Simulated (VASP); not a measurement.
**Ba: single point with PBE**

System: Ba, a slab with vacuum.

```
CELL_PARAMETERS angstrom
1.95500 -3.65000 0.00000
1.95500 3.65000 0.00000
0.00000 0.00000 13.00000
ATOMIC_POSITIONS crystal
Ba 0.00000 0.00000 0.50000
```

```yaml
Program: VASP 6.6.1
Task: single point
Functional: PBE
Potentials_or_basis: VASP PAW PBE potentials, release 64 (Ba_sv)
Cutoff: 400 eV
k_mesh: 20 × 20 × 1
Occupations: gaussian, width 0.05 eV
Spin: non-collinear spin, zero start, spin-orbit coupling
Starting_moments: "[[0.0, 0.0, 0.0]] μB"
```

```
Net moment                                            : 0.00 μB per cell
Valence electrons inside the program's atomic spheres : Ba 7.96
```

Moments on the atoms (μB; x, y, z):
```
Ba  0.00 0.00 0.00
```

Wall time 12 min on 1 thread of Oxide Virtual Turin-like Processor (shared host), peak memory 0.75 GiB.

Caveat: there is no dipole correction, which matters where the two faces differ.
